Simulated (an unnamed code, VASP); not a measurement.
**NbP: VASP beside the unnamed code**

```
Nb P
1.0
    -1.66022    1.66022    5.64416
     1.66022   -1.66022    5.64416
     1.66022    1.66022   -5.64416
Nb P
2 2
Direct
  0.75019 0.75019 0.00000
  0.50019 0.00019 0.50000
  0.33244 0.33244 0.00000
  0.08244 0.58244 0.50000
```

Alike in both runs: functional PBEsol; k mesh 18 × 18 × 18; occupations gaussian, width 0.1 eV; no spin polarisation.

The unnamed code relaxed the structure, and its values are those at the end. VASP's run is a single point on that final structure, the one shown.

```csv
,VASP,unnamed code
version,VASP 6.6.1,unnamed code
potentials or method,"VASP PAW PBE potentials, release 64 (Nb_sv, P)","scalar-relativistic, plane waves, PAW"
plane-wave cutoff (eV),520,420
valence electrons in the cell,36,36
```

|  | VASP | unnamed code | unnamed code less VASP |
| --- | --- | --- | --- |
| gap on the k mesh at the Fermi level (eV) | none | none | - |
| pressure (GPa) | -0.2 | 0.0 | +0.23 |

VASP's potentials were made for PBE, not for PBEsol. A gap of «none» marks a metal or a gap that the smearing closes.

Cost of the runs:

|  | VASP | unnamed code |
| --- | --- | --- |
| wall time | not given | 11 min |
| run on | 1 core | 2 threads |
| processor | Intel Xeon Platinum 8488C (Sapphire Rapids) | Intel Xeon at 2.5 GHz (Skylake/Cascade Lake) |
| launch command | `mpirun -np 1 vasp_std > vasp.out` | `dft run input.yaml --threads 2 --pin off --max-ram 5120MiB --backend cpu --events-out ev --progress --plain --runs-dir out` |

Each time is that of a single run on a shared host, so it is rough. The unnamed code's time covers its whole relaxation, of 6 steps. The unnamed code was a development build.
